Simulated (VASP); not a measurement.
# SnH (F-43m) in VASP: further runs, part 2 of 2

VASP 6.6.1.

## (3) Single point, PBE

This run uses another cell than the first one, of 17.33 Å³/atom.

INCAR

```
PREC = Accurate
ENCUT = 520
EDIFF = 1E-6
ISMEAR = 0
SIGMA = 0.1
LREAL = F
LASPH = T
NELM = 100
ALGO = Normal
ISIF = 2
LWAVE = F
LCHARG = F
GGA = PE
NBANDS = 14
```

KPOINTS

```
Automatic mesh
0
Gamma
  18 18 18
```

POSCAR

```
SnH
1.0
    0.0000000000      2.5879175606      2.5879175606
    2.5879175606      0.0000000000      2.5879175606
    2.5879175606      2.5879175606      0.0000000000
Sn H
1 1
Direct
    0.2500000000      0.2500000000      0.2500000000
    0.0000000000      0.0000000000      0.0000000000
```

Potentials or basis: VASP PAW PBE potentials, release 64 (Sn_d, H).

Command:

```bash
$ cat potpaw_PBE.64/Sn_d/POTCAR potpaw_PBE.64/H/POTCAR > POTCAR
$ mpirun -np 1 vasp_std > vasp.out
```

OUTCAR:

```text
PREC = Accurate
   ENCUT = 520
   EDIFF = 1E-6
   ISMEAR = 0
   LREAL = F
   LASPH = T
   NELM = 100
   ISIF = 2
   GGA = PE

 ion  position               nearest neighbor table
   1  0.250  0.250  0.250-   2 2.24   2 2.24   2 2.24   2 2.24
   2  0.000  0.000  0.000-   1 2.24   1 2.24   1 2.24   1 2.24

  LATTYP: Found a face centered cubic cell.
 ALAT       =     5.1758351212

  Lattice vectors:

 A1 = (   0.0000000000,   2.5879175606,   2.5879175606)
 A2 = (   2.5879175606,   0.0000000000,   2.5879175606)
 A3 = (   2.5879175606,   2.5879175606,   0.0000000000)

Analysis of symmetry for initial positions (statically):
=====================================================================
 Subroutine PRICEL returns:
 Original cell was already a primitive cell.

 Routine SETGRP: Setting up the symmetry group for a
 face centered cubic supercell.

 Subroutine GETGRP returns: Found 24 space group operations
 (whereof 24 operations were pure point group operations)
 out of a pool of 48 trial point group operations.

The static configuration has the point symmetry T_d .

Analysis of symmetry for dynamics (positions and initial velocities):
=====================================================================
 Subroutine PRICEL returns:
 Original cell was already a primitive cell.

 Routine SETGRP: Setting up the symmetry group for a
 face centered cubic supercell.

 Subroutine GETGRP returns: Found 24 space group operations
 (whereof 24 operations were pure point group operations)
 out of a pool of 48 trial point group operations.

The dynamic configuration has the point symmetry T_d .

 Subroutine INISYM returns: Found 24 space group operations
 (whereof 24 operations are pure point group operations),
 and found     1 'primitive' translations

----------------------------------------------------------------------------------------

                                     Primitive cell

  volume of cell :      34.6642

  direct lattice vectors                    reciprocal lattice vectors
     0.000000000  2.587917561  2.587917561    -0.193205536  0.193205536  0.193205536
[... 119 lines left out ...]
  energy-cutoff  :      520.00
  volume of cell :       34.66
 maximum number of plane-waves:       950
   NGX = 13   NGY = 13   NGZ = 13

 number of electron      15.0000003 magnetization

 Free energy of the ion-electron system (eV)
  ---------------------------------------------------
  ext. energy  EPLUGINS =         0.00000000
  ---------------------------------------------------
  free energy    TOTEN  =        -6.16979655 eV

  energy without entropy =       -6.16640245  energy(sigma->0) =       -6.16809950

 E-fermi :   6.2224     XC(G=0):  -9.6995

 val. band max:        6.2092210537   @ k =  -0.3889   0.4444   0.1667
 cond. band min:       6.2248323844   @ k =  -0.3889   0.1667   0.0000
 fundamental gap:      0.0156113308
 Fermi energy:         6.2224425490

 k-point     1 :       0.0000    0.0000    0.0000
  band No.  band energies     occupation
      1     -15.4320      2.00000
      2     -15.4320      2.00000
      3     -15.4320      2.00000
      4     -15.3928      2.00000
      5     -15.3928      2.00000
      6      -4.9005      2.00000
      7       8.1460      0.00000
      8      11.6233      0.00000
      9      11.6233      0.00000
     10      11.6233      0.00000
     11      15.4097      0.00000
     12      15.4097      0.00000
     13      15.4097      0.00000
     14      16.7218      0.00000
[... 377 lines left out ...]
      1     -15.4348      2.00000
      2     -15.4200      2.00000
      3     -15.4198      2.00000
      4     -15.3886      2.00000
      5     -15.3796      2.00000
      6      -3.9117      2.00000
      7       5.1941      2.00000
      8       8.7965      0.00000
      9      10.5842      0.00000
     10      11.0179      0.00000
     11      15.6486      0.00000
     12      15.7458      0.00000
     13      17.3873      0.00000
     14      17.6724      0.00000

 [... further k-points ...]

------------------------ aborting loop because EDIFF is reached ----------------------------------------

  FORCE on cell =-STRESS in cart. coord.  units (eV):
  Direction    XX          YY          ZZ          XY          YZ          ZX
  --------------------------------------------------------------------------------------
  -------------------------------------------------------------------------------------
  Total       -0.0413391     -0.0413391     -0.0413391      0.0000000      0.0000000     -0.0000000
  in kB       -1.9106909     -1.9106909     -1.9106909      0.0000000      0.0000000     -0.0000000
  external PRESSURE =      -1.9106909 kB  Pullay stress =       0.0000000 kB

 VOLUME and BASIS-vectors are now :
 -----------------------------------------------------------------------------
  energy-cutoff  :      520.00
  volume of cell :       34.66
      direct lattice vectors                 reciprocal lattice vectors
     0.000000000  2.587917561  2.587917561    -0.193205536  0.193205536  0.193205536
     2.587917561  0.000000000  2.587917561     0.193205536 -0.193205536  0.193205536
     2.587917561  2.587917561  0.000000000     0.193205536  0.193205536 -0.193205536

 POSITION                                       TOTAL-FORCE (eV/Angst)
 -----------------------------------------------------------------------------------
      1.29396      1.29396      1.29396        -0.000000     -0.000000     -0.000000
      0.00000      0.00000      0.00000         0.000000      0.000000      0.000000
 -----------------------------------------------------------------------------------
    total drift:                                0.000000      0.000000      0.000000

  FREE ENERGIE OF THE ION-ELECTRON SYSTEM (eV)
  ---------------------------------------------------
  free  energy   TOTEN  =        -6.1697965529 eV

  energy  without entropy=       -6.1664024463  energy(sigma->0) =       -6.16809950
```

OSZICAR:

```text
N       E                     dE             d eps       ncg     rms          rms(c)
DAV:   1     0.820151642977E+02    0.82015E+02   -0.71268E+03  5490   0.145E+03
DAV:   2    -0.107776976366E+00   -0.82123E+02   -0.78693E+02  5718   0.333E+02
DAV:   3    -0.625522705328E+01   -0.61475E+01   -0.61228E+01  6738   0.733E+01
DAV:   4    -0.638617994578E+01   -0.13095E+00   -0.13093E+00  6668   0.117E+01
DAV:   5    -0.639023288774E+01   -0.40529E-02   -0.40529E-02  7084   0.211E+00    0.254E+00
DAV:   6    -0.619585411167E+01    0.19438E+00   -0.16350E-01  7684   0.343E+00    0.106E+00
DAV:   7    -0.616845083489E+01    0.27403E-01   -0.72299E-02  6972   0.167E+00    0.262E-01
DAV:   8    -0.616967216725E+01   -0.12213E-02   -0.11045E-02  6786   0.910E-01    0.821E-02
DAV:   9    -0.616981648415E+01   -0.14432E-03   -0.16602E-04  7108   0.102E-01    0.217E-02
DAV:  10    -0.616979713250E+01    0.19352E-04   -0.76447E-05  7028   0.139E-01    0.149E-02
DAV:  11    -0.616979655286E+01    0.57964E-06   -0.34645E-06  6264   0.167E-02
   1 F= -.61697966E+01 E0= -.61680995E+01  d E =-.339411E-02
```

stdout:

```text
POSCAR found type information on POSCAR SnH
 POSCAR found :  2 types and       2 ions
 scaLAPACK will be used
 LDA part: xc-table for (Slater+PW92), standard interpolation
 POSCAR, INCAR and KPOINTS ok, starting setup
 FFT: planning ... GRIDC
 FFT: planning ... GRID_SOFT
 FFT: planning ... GRID
 WAVECAR not read
 entering main loop
```

Wall time 81 s (1 thread of Intel Xeon 6975P-C (Granite Rapids), shared host); peak memory 0.22 GiB.

Results:

* Free energy: -6.1698 eV
* Pressure: -0.2 GPa
* Band gap on the k mesh: zero (an odd number of electrons rules out a gap without spin polarisation)

Levels at points of the mesh, in eV from the Fermi level:
```csv
k point,band 3,band 4,band 5,band 6,band 7,band 8,band 9,band 10,band 11,band 12
"(0.00, 0.00, 0.00)",-21.65,-21.62,-21.62,-11.12,1.92,5.40,5.40,5.40,9.19,9.19
"(0.50, 0.00, 0.00)",-21.65,-21.58,-21.58,-7.98,-5.25,2.70,3.81,3.81,8.68,8.68
"(0.50, 0.50, 0.00)",-21.58,-21.57,-21.57,-6.00,-5.69,1.03,1.03,1.59,4.35,14.24
```

Caveat: spin-orbit coupling is left out, which moves the levels of the heavy elements; an odd number of electrons without spin polarisation forces a metal; a magnetic or distorted state may lie lower.

## (4) Relaxation of cell and atoms, PBE

This run uses another cell than the first one, of 16.98 Å³/atom.

INCAR

```
  PREC = Accurate
  ENCUT = 600
  EDIFF = 1E-7
  ISMEAR = 0
  SIGMA = 0.1
  LREAL = False
  LASPH = True
  NELM = 60
  ALGO = Normal
  ISIF = 3
  LWAVE = False
  LCHARG = False
  GGA = PE
  IBRION = 2
  NSW = 100
  EDIFFG = -0.01
```

KPOINTS

```
regular mesh
0
Gamma
  18 18 18
```

POSCAR

```
SnH
1.0
    0.0000000000      2.5704405399      2.5704405399
    2.5704405399      0.0000000000      2.5704405399
    2.5704405399      2.5704405399      0.0000000000
Sn H
1 1
Direct
    0.2500000000      0.2500000000      0.2500000000
    0.0000000000      0.0000000000      0.0000000000
```

Command:

```bash
$ cat potpaw_PBE.64/Sn_d/POTCAR potpaw_PBE.64/H/POTCAR > POTCAR
$ mpirun -np 1 vasp_std > vasp.out
```

Run time: 93 s. Hardware: 1 thread of Intel Xeon 8481C, shared host; peak memory 0.26 GiB.

It converged, with:

- Free energy: -6.1699 eV
- Relaxed volume: 17.32 Å³/atom
- Relaxed cell: a = 3.659 Å, b = 3.659 Å, c = 3.659 Å, α = 60.00°, β = 60.00°, γ = 60.00°
- Space group after relaxing (to 0.1 Å): F-43m (No. 216)
- Energy gained by relaxing: 0.8 meV/atom
- Ionic steps: 4
- Pressure after relaxing: 0.0 GPa
- Band gap on the k mesh: zero (an odd number of electrons rules out a gap without spin polarisation)

The path:
```
step  energy change (eV)  largest force (eV/Å)  pressure (GPa)  volume (Å³)
   1              0.0000                0.0000            0.82        33.97
   2             -0.0015                0.0000            0.30        34.40
   3             -0.0016                0.0000           -0.13        34.74
   4             -0.0017                0.0000           -0.03        34.64
```

Final structure:
```
Sn H
1.0
     0.00000    2.58725    2.58725
     2.58725    0.00000    2.58725
     2.58725    2.58725    0.00000
Sn H
1 1
Direct
  0.25000 0.25000 0.25000
  0.00000 0.00000 0.00000
```

Levels at points of the mesh, in eV from the Fermi level:
| k point | band 5 | band 6 | band 7 | band 8 | band 9 | band 10 |
| --- | --- | --- | --- | --- | --- | --- |
| (0.00, 0.00, 0.00) | -21.61 | -11.13 | 1.92 | 5.41 | 5.41 | 5.41 |
| (0.50, 0.00, 0.00) | -21.58 | -7.99 | -5.25 | 2.70 | 3.81 | 3.81 |
| (0.50, 0.50, 0.00) | -21.57 | -6.01 | -5.69 | 1.03 | 1.03 | 1.59 |

Caveat: spin-orbit coupling is left out, which moves the levels of the heavy elements; an odd number of electrons without spin polarisation forces a metal; a magnetic or distorted state may lie lower.

## (5) Single point, PBE

INCAR

```
SYSTEM = SnH
ALGO     = Normal         ! electronic algorithm
EDIFF    = 1E-6           ! SCF threshold, eV
ENCUT    = 520            ! plane-wave cutoff, eV
GGA      = PE             ! functional
ISIF     = 2              ! what is computed and relaxed
ISMEAR   = 0              ! smearing method
LASPH    = .TRUE.         ! aspherical terms in the spheres
LCHARG   = .FALSE.        ! write CHGCAR
LREAL    = .FALSE.        ! projectors in reciprocal space
LWAVE    = .FALSE.        ! write WAVECAR
NBANDS   = 14             ! bands
NELM     = 80             ! most SCF steps
PREC     = Accurate       ! precision mode
SIGMA    = 0.1            ! smearing width, eV
```

KPOINTS

```
k-points
0
G
  6 6 6
  0 0 0
```

POSCAR

```
SnH
1.0
    0.0000000000      2.7399501500      2.7399501500
    2.7399501500      0.0000000000      2.7399501500
    2.7399501500      2.7399501500      0.0000000000
Sn H
1 1
Direct
    0.7500000000      0.7500000000      0.7500000000
    0.0000000000      0.0000000000      0.0000000000
```

Command:

```bash
$ cat potpaw_PBE.64/Sn_d/POTCAR potpaw_PBE.64/H/POTCAR > POTCAR
$ mpirun -np 1 vasp_std > vasp.out
```

Wall time 10 s (1 thread of Intel Xeon (Emerald Rapids), shared host); peak memory 0.17 GiB.

The run converged. Its results:

```
Free energy            : -6.0327 eV
Pressure               : -5.6 GPa
Band gap on the k mesh : zero (an odd number of electrons rules out a gap without spin polarisation)
```

Levels at points of the mesh, in eV from the Fermi level:
```csv
k point,band 5,band 6,band 7,band 8,band 9,band 10
"(0.00, 0.00, 0.00)",-21.66,-10.01,1.43,4.40,4.40,4.40
"(0.50, 0.00, 0.00)",-21.64,-7.45,-4.61,2.13,3.17,3.17
"(0.50, 0.50, 0.00)",-21.63,-5.80,-5.22,0.96,0.96,1.57
```

Caveat: the cell stands under tension; spin-orbit coupling is left out, which moves the levels of the heavy elements; an odd number of electrons without spin polarisation forces a metal; a magnetic or distorted state may lie lower.

## (6) Summary

```tsv
task	cell	k mesh	cutoff (eV)	gap on the mesh (eV)	pressure (GPa)	relaxed volume (Å³/atom)
relaxation of cell and atoms	relaxed from a = 3.875 Å, angles 60.0°, 2 atoms	6 × 6 × 6	600	none	0.1	16.90
single point	a = 3.660 Å, angles 60.0°, 2 atoms	18 × 18 × 18	520	none	-0.2	-
relaxation of cell and atoms	relaxed from a = 3.635 Å, angles 60.0°, 2 atoms	18 × 18 × 18	600	none	0.0	17.32
single point	a = 3.875 Å, angles 60.0°, 2 atoms	6 × 6 × 6	520	none	-5.6	-
```

Alike in all rows: level PBE; potentials or basis VASP PAW PBE potentials, release 64 (Sn_d, H); no spin polarisation; smearing gaussian 0.1 eV.

Caveats: spin-orbit coupling is left out, which moves the levels of the heavy elements; an odd number of electrons without spin polarisation forces a metal; a magnetic or distorted state may lie lower; the volume moved by over 15 % at a fixed basis, so the end points are rough (at least some runs); the cell stands under tension (at least some runs).

Absolute energies hang on the potentials; compare differences alone.

The gap in the log of VASP goes by the Fermi energy; the results here count the filled bands.